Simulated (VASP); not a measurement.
# Ta12HCN13 in VASP: single point with PBE+D3(BJ)

Aim: the single point of Ta12HCN13 with PBE+D3(BJ).

Everything below comes from runs of VASP 6.6.1. Logs are shortened: lines on timing, memory, paths and dates and some standing lists are left out, and cuts for length are marked.

### Step 1. The cell of the first run

The cell holds a slab with vacuum, 27 atoms: a = 6.201 Å, b = 6.201 Å, c = 24.601 Å, α = 90.00°, β = 90.00°, γ = 90.00°.

### Step 2. Single point, PBE+D3(BJ)

Contents of INCAR:

```
ALGO = Normal
DIPOL = 0.5 0.5 0.445
EDIFF = 1E-6
ENCUT = 520
GGA = PE
GGA_COMPAT = F
IDIPOL = 3
ISIF = 2
ISMEAR = 0
IVDW = 12
LASPH = T
LCHARG = T
LDIPOL = T
LELF = T
LREAL = Auto
LVACPOTAV = T
LVHAR = T
LWAVE = F
NBANDS = 132
NELM = 120
NELMDL = -8
PREC = Accurate
SIGMA = 0.1
```

Contents of KPOINTS:

```
k-points
0
Gamma
  3 3 1
```

Contents of POSCAR:

```
Ta12HCN13
1.0
    6.2014901195      0.0000000000      0.0000000000
    0.0000000000      6.2014901195      0.0000000000
    0.0000000000      0.0000000000     24.6007157170
Ta N C H
12 13 1 1
Direct
    0.5000000000      0.5000000000      0.3251937908
    0.5000000000      0.0000000000      0.3251937908
    0.0000000000      0.5000000000      0.3251937908
    0.0000000000      0.0000000000      0.3251937908
    0.7500000000      0.7500000000      0.4130904909
    0.7500000000      0.2500000000      0.4153808105
    0.2500000000      0.7500000000      0.4153808105
    0.2500000000      0.2500000000      0.4179128503
    0.0184498844      0.0184498844      0.5003715684
    0.0184498844      0.4815501156      0.5003715684
    0.4815501156      0.0184498844      0.5003715684
    0.4815501156      0.4815501156      0.5003715684
    0.2500000000      0.2500000000      0.3251937908
    0.2500000000      0.7500000000      0.3251937908
    0.7500000000      0.2500000000      0.3251937908
    0.7500000000      0.7500000000      0.3251937908
    0.5018419208      0.5018419208      0.4132488749
    0.5018419208     -0.0018419208      0.4132488749
   -0.0018419208      0.5018419208      0.4132488749
   -0.0018419208     -0.0018419208      0.4132488749
    0.7500000000      0.7500000000      0.5004500860
    0.7500000000      0.2500000000      0.5104984579
    0.2500000000      0.7500000000      0.5104984579
    0.2500000000      0.2500000000      0.5307582686
    0.7500000000      0.7500000000      0.6348684819
    0.7500000000      0.7500000000      0.6819458086
    0.7500000000      0.7500000000      0.7256238711
```

Potentials or basis: VASP PAW PBE potentials, release 64 (Ta_sv_GW, N, C, H).

Run with:

```sh
> cat potpaw_PBE.64/Ta_sv_GW/POTCAR potpaw_PBE.64/N/POTCAR potpaw_PBE.64/C/POTCAR potpaw_PBE.64/H/POTCAR > POTCAR
> mpirun -np 1 vasp_std > vasp.out
```

OUTCAR:

```text
EDIFF = 1E-6
   ENCUT = 520
   GGA = PE
   ISIF = 2
   ISMEAR = 0
   IVDW = 12
   LASPH = T
   LREAL = Auto
   NELM = 120
   NELMDL = -8
   PREC = Accurate
 IVDW          = 12

 ion  position               nearest neighbor table
   1  0.500  0.500  0.325-  17 2.17  14 2.19  15 2.19  16 2.19  13 2.19   5 3.08   2 3.10   3 3.10
                             2 3.10   3 3.10   7 3.12   6 3.12   8 3.16
   2  0.500  0.000  0.325-  18 2.17  14 2.19  15 2.19  16 2.19  13 2.19   5 3.08   1 3.10   4 3.10
                             1 3.10   4 3.10   7 3.12   6 3.12   8 3.16
   3  0.000  0.500  0.325-  19 2.17  14 2.19  15 2.19  16 2.19  13 2.19   5 3.08   1 3.10   4 3.10
                             4 3.10   1 3.10   7 3.12   6 3.12   8 3.16
   4  0.000  0.000  0.325-  20 2.17  14 2.19  15 2.19  16 2.19  13 2.19   5 3.08   2 3.10   3 3.10
                             3 3.10   2 3.10   7 3.12   6 3.12   8 3.16
   5  0.750  0.750  0.413-  21 2.15  16 2.16  18 2.18  19 2.18  20 2.18  17 2.18   3 3.08   4 3.08
                             1 3.08   2 3.08   6 3.10   7 3.10   6 3.10   7 3.10   9 3.19  10 3.19
   6  0.750  0.250  0.415-  17 2.19  18 2.19  19 2.19  20 2.19  15 2.22  22 2.34  11 3.03  12 3.03
                             9 3.03  10 3.03   5 3.10   5 3.10   8 3.10   8 3.10   3 3.12   4 3.12
   7  0.250  0.750  0.415-  17 2.19  18 2.19  19 2.19  20 2.19  14 2.22  23 2.34  11 3.03  12 3.03
                             9 3.03  10 3.03   5 3.10   5 3.10   8 3.10   8 3.10   3 3.12   4 3.12
   8  0.250  0.250  0.418-  17 2.21  18 2.21  19 2.21  20 2.21  13 2.28  10 2.87  11 2.87  12 2.87
                             9 2.87   7 3.10   6 3.10   7 3.10   6 3.10   2 3.16   3 3.16   4 3.16
   9  0.018  0.018  0.500-  20 2.15  24 2.16  23 2.21  22 2.21  21 2.35   8 2.87  11 2.87  10 2.87
                             6 3.03   7 3.03   5 3.19
  10  0.018  0.482  0.500-  19 2.15  24 2.16  23 2.21  22 2.21  21 2.35   8 2.87  12 2.87   9 2.87
                             6 3.03   7 3.03   5 3.19
  11  0.482  0.018  0.500-  18 2.15  24 2.16  23 2.21  22 2.21  21 2.35   8 2.87  12 2.87   9 2.87
                             6 3.03   7 3.03   5 3.19
  12  0.482  0.482  0.500-  17 2.15  24 2.16  23 2.21  22 2.21  21 2.35   8 2.87  11 2.87  10 2.87
                             6 3.03   7 3.03   5 3.19
  13  0.250  0.250  0.325-   1 2.19   2 2.19   3 2.19   4 2.19   8 2.28
  14  0.250  0.750  0.325-   1 2.19   2 2.19   3 2.19   4 2.19   7 2.22
  15  0.750  0.250  0.325-   1 2.19   2 2.19   3 2.19   4 2.19   6 2.22
  16  0.750  0.750  0.325-   5 2.16   2 2.19   3 2.19   4 2.19   1 2.19
  17  0.502  0.502  0.413-  12 2.15   1 2.17   5 2.18   7 2.19   6 2.19   8 2.21
  18  0.502  0.998  0.413-  11 2.15   2 2.17   5 2.18   7 2.19   6 2.19   8 2.21
  19  0.998  0.502  0.413-  10 2.15   3 2.17   5 2.18   7 2.19   6 2.19   8 2.21
  20  0.998  0.998  0.413-   9 2.15   4 2.17   5 2.18   7 2.19   6 2.19   8 2.21
  21  0.750  0.750  0.500-   5 2.15   9 2.35  10 2.35  11 2.35  12 2.35
  22  0.750  0.250  0.510-   9 2.21  10 2.21  11 2.21  12 2.21   6 2.34
  23  0.250  0.750  0.510-   9 2.21  10 2.21  11 2.21  12 2.21   7 2.34
  24  0.250  0.250  0.531-   9 2.16  10 2.16  11 2.16  12 2.16
  25  0.750  0.750  0.635-  26 1.16
  26  0.750  0.750  0.682-  27 1.07  25 1.16
  27  0.750  0.750  0.726-  26 1.07

  LATTYP: Found a simple tetragonal cell.
 ALAT       =     6.2014901195
 C/A-ratio  =     3.9669039607

  Lattice vectors:

 A1 = (   6.2014901195,   0.0000000000,   0.0000000000)
 A2 = (   0.0000000000,   6.2014901195,   0.0000000000)
 A3 = (   0.0000000000,   0.0000000000,  24.6007157170)

Analysis of symmetry for initial positions (statically):
=====================================================================
 Subroutine PRICEL returns:
 Original cell was already a primitive cell.

 Routine SETGRP: Setting up the symmetry group for a
 simple tetragonal supercell.

 Subroutine GETGRP returns: Found  8 space group operations
 (whereof  2 operations were pure point group operations)
 out of a pool of 16 trial point group operations.

The static configuration has the point symmetry C_1h.
 The point group associated with its full space group is C_4v.

Analysis of symmetry for dynamics (positions and initial velocities):
=====================================================================
 Subroutine PRICEL returns:
 Original cell was already a primitive cell.

 Routine SETGRP: Setting up the symmetry group for a
 simple tetragonal supercell.

 Subroutine GETGRP returns: Found  8 space group operations
 (whereof  2 operations were pure point group operations)
 out of a pool of 16 trial point group operations.

The dynamic configuration has the point symmetry C_1h.
 The point group associated with its full space group is C_4v.

 Subroutine INISYM returns: Found  8 space group operations
 (whereof  2 operations are pure point group operations),
 and found     1 'primitive' translations

----------------------------------------------------------------------------------------

                                     Primitive cell

  volume of cell :     946.1061

  direct lattice vectors                    reciprocal lattice vectors
[... 40 lines left out ...]
                 3           3
                 4           4
                 5           5
                 6           6
[... 19 lines left out ...]
                26          26
                27          27

----------------------------------------------------------------------------------------

 KPOINTS: k-points

Automatic generation of k-mesh.
 Grid dimensions read from file:
 generate k-points for:    3    3    1

 Generating k-lattice:

  Cartesian coordinates                     Fractional coordinates (reciprocal lattice)
     0.053750522  0.000000000  0.000000000     0.333333333  0.000000000  0.000000000
     0.000000000  0.053750522  0.000000000     0.000000000  0.333333333  0.000000000
     0.000000000  0.000000000  0.040649224     0.000000000  0.000000000  1.000000000

  Length of vectors
     0.053750522  0.053750522  0.040649224

  Shift w.r.t. Gamma in fractional coordinates (k-lattice)
     0.000000000  0.000000000  0.000000000

 Subroutine IBZKPT returns following result:
 ===========================================

 Found      3 irreducible k-points:

 Following reciprocal coordinates:
            Coordinates               Weight
  0.000000  0.000000  0.000000      1.000000
  0.333333  0.000000  0.000000      4.000000
  0.333333  0.333333  0.000000      4.000000
   k-points           NKPTS =      3   k-points in BZ     NKDIM =      3   number of bands    NBANDS=    132
   number of dos      NEDOS =    301   number of ions     NIONS =     27
   total plane-waves  NPLWV = 442368
   dimension x,y,z NGX =    48 NGY =   48 NGZ =  192
   dimension x,y,z NGXF=    96 NGYF=   96 NGZF=  384
   ions per type =              12  13   1   1
   NGX,Y,Z   is equivalent  to a cutoff of  12.87, 12.87, 12.97 a.u.
   NGXF,Y,Z  is equivalent  to a cutoff of  25.74, 25.74, 25.95 a.u.
 SYSTEM =  unknown system
   PREC   = accura    normal or accurate (medium, high low for compatibility)
   ISTART =      0    job   : 0-new  1-cont  2-samecut
   ICHARG =      2    charge: 1-file 2-atom 10-const
   ISPIN  =      1    spin polarized calculation?
   LNONCOLLINEAR =      F non collinear calculations
   LSORBIT =      F    spin-orbit coupling
   LASPH  =      T    aspherical Exc in radial PAW
   ENCUT  =  520.0 eV  38.22 Ry    6.18 a.u.  11.53 11.53 45.74*2*pi/ulx,y,z
   NELM   =    120;   NELMIN=  2; NELMDL= -8     # of ELM steps
   EDIFF  = 0.1E-05   stopping-criterion for ELM
   LREAL  =      T    real-space projection
   EDIFFG = 0.1E-04   stopping-criterion for IOM
   NSW    =      0    number of steps for IOM
   IBRION =     -1    ionic relax: 0-MD 1-quasi-New 2-CG
   NFREE  =      0    steps in history (QN), initial steepest desc. (CG)
   ISIF   =      2    stress and relaxation
   ISYM   =      2    0-nonsym 1-usesym 2-fastsym
   POTIM  = 0.5000    time-step for ionic-motion
   TEBEG  =    0.0;   TEEND  =   0.0 temperature during run
   PSTRESS=    0.0 pullay stress
   NELECT =     226.0000    total number of electrons
   NUPDOWN=      -1.0000    fix difference up-down
   EMIN   =  10.00;   EMAX   =-10.00  energy-range for DOS
   EFERMI =   0.00;   METHOD = LEGACY
   ISMEAR =     0;   SIGMA  =   0.10  broadening in eV -4-tet -1-fermi 0-gaus
   EFERMI_NEDOS =   21; number of points for ismear=-14 and -15
   IALGO  =     38    algorithm
   IMIX   =      4    mixing-type and parameters
     AMIX     =   0.40;   BMIX     =  1.00
     AMIX_MAG =   1.60;   BMIX_MAG =  1.00
  volume/ion in A,a.u.               =      35.04       236.47
  Fermi-wavevector in a.u.,A,eV,Ry     =   1.015775  1.919537 14.038487  1.031800
  Thomas-Fermi vector in A             =   2.149081
   LORBIT       =      0    0 simple, 1 ext, 2 COOP (PROOUT), +10 PAW based schemes
   GGA     = PE    functional components
   LHFCALC =     F    Hartree Fock is set to
   AEXX    =    0.0000 exact exchange contribution
   IVDW    =    12    specifies the selected vdW correction
   LEPSILON=     F    determine dielectric tensor
   LRPA    =     F    only Hartree local field effects (RPA)
 non-spin polarized calculation
 Gauss-broadening in eV      SIGMA  =   0.10
  energy-cutoff  :      520.00
  volume of cell :      946.11
 maximum number of plane-waves:     25535
 NGX is ok and might be reduce to    48

 dipolmoment           0.000000      0.000000      0.065717 electrons x Angstroem

 number of electron     225.9999994 magnetization

 dipolmoment           0.000000      0.000000     -0.567799 electrons x Angstroem

 Free energy of the ion-electron system (eV)
  ---------------------------------------------------
  ext. energy  EPLUGINS =         0.00000000
  ---------------------------------------------------
  free energy    TOTEN  =      -305.65262470 eV

  energy without entropy =     -305.57741222  energy(sigma->0) =     -305.61501846

 E-fermi :   1.9609     XC(G=0):  -4.9755

 val. band max:        1.8818436384   @ k =   0.3333   0.3333   0.0000
 cond. band min:       2.0009899803   @ k =   0.3333   0.3333   0.0000
 fundamental gap:      0.1191463419
 Fermi energy:         1.9608852914

 k-point     1 :       0.0000    0.0000    0.0000
  band No.  band energies     occupation
      1     -67.6364      2.00000
      2     -67.6167      2.00000
      3     -67.6167      2.00000
      4     -67.5984      2.00000
      5     -67.3407      2.00000
      6     -67.2466      2.00000
[... 373 lines left out ...]
    124       3.0068      0.00000
    125       3.1647      0.00000
 [bands above 125 left out]

------------------------ aborting loop because EDIFF is reached ----------------------------------------

 Edisp (eV)   -7.51259

 E8    (eV) :    -3.5685

  FORCE on cell =-STRESS in cart. coord.  units (eV):
  Direction    XX          YY          ZZ          XY          YZ          ZX
  --------------------------------------------------------------------------------------
  -------------------------------------------------------------------------------------
  Total     -33.59100   -33.59100    -0.62268     0.00000     0.00000    -0.00000
  in kB     -56.88446   -56.88446    -1.05448     0.00000     0.00000    -0.00000
  external pressure =      -38.27 kB  Pullay stress =        0.00 kB

 VOLUME and BASIS-vectors are now :
 -----------------------------------------------------------------------------
  energy-cutoff  :      520.00
  volume of cell :      946.11
      direct lattice vectors                 reciprocal lattice vectors
     6.201490119  0.000000000  0.000000000     0.161251567  0.000000000  0.000000000
     0.000000000  6.201490119  0.000000000     0.000000000  0.161251567  0.000000000
     0.000000000  0.000000000 24.600715717     0.000000000  0.000000000  0.040649224

 POSITION                                       TOTAL-FORCE (eV/Angst)
 -----------------------------------------------------------------------------------
      3.10075      3.10075      8.00000        -0.005454     -0.005454      1.495231
      3.10075      0.00000      8.00000        -0.005454      0.005454      1.495231
      0.00000      3.10075      8.00000         0.005454     -0.005454      1.495231
      0.00000      0.00000      8.00000         0.005454      0.005454      1.495231
      4.65112      4.65112     10.16232         0.000000     -0.000000      0.008311
      4.65112      1.55037     10.21867        -0.000000     -0.000000      0.003874
[... 19 lines left out ...]
      4.65112      4.65112     16.77635        -0.000000     -0.000000      0.490852
      4.65112      4.65112     17.85087         0.000000     -0.000000     -0.042434
 -----------------------------------------------------------------------------------
    total drift:                                0.000000      0.000000     -0.003701

  FREE ENERGIE OF THE ION-ELECTRON SYSTEM (eV)
  ---------------------------------------------------
  free  energy   TOTEN  =      -313.1652178446 eV

  energy  without entropy=     -313.0900053655  energy(sigma->0) =     -313.12761161

 vacuum level on the upper side and lower side of the slab         2.907         5.577
```

Run time: 26 min. Hardware: 1 thread of Intel Xeon 6975P-C (Granite Rapids), shared host; peak memory 1 GiB.

What came out:

```
Free energy                : -313.1652 eV
Largest force              : 2.499 eV/Å
Band gap on the k mesh     : zero (bands 113 and 114 overlap by 0.46 eV)
Dispersion energy per atom : -0.278 eV
```

Forces in eV/Å, atoms in the order of the input:
```
Ta  -0.005 -0.005  1.495
Ta  -0.005  0.005  1.495
Ta   0.005 -0.005  1.495
Ta   0.005  0.005  1.495
Ta   0.000  0.000  0.008
Ta   0.000  0.000  0.004
Ta   0.000  0.000  0.004
Ta   0.000  0.000 -0.027
Ta  -0.029 -0.029  0.003
Ta  -0.029  0.029  0.003
Ta   0.029 -0.029  0.003
Ta   0.029  0.029  0.003
N    0.000  0.000 -0.951
N    0.000  0.000 -1.262
N    0.000  0.000 -1.262
N    0.000  0.000 -2.499
N    0.017  0.017 -0.010
N    0.017 -0.017 -0.010
N   -0.017  0.017 -0.010
N   -0.017 -0.017 -0.010
N    0.000  0.000 -0.020
N    0.000  0.000  0.001
N    0.000  0.000  0.001
N    0.000  0.000  0.045
N    0.000  0.000 -0.443
C    0.000  0.000  0.491
H    0.000  0.000 -0.042
```

Levels at points of the mesh, in eV from the Fermi level:
| k point | band 110 | band 111 | band 112 | band 113 | band 114 | band 115 |
| --- | --- | --- | --- | --- | --- | --- |
| (0.00, 0.00, 0.00) | -0.58 | -0.58 | 0.20 | 0.32 | 0.32 | 0.60 |

Caveat: spin-orbit coupling is left out, which moves the levels of the heavy elements.

The gap in the log of VASP goes by the Fermi energy; the results here count the filled bands.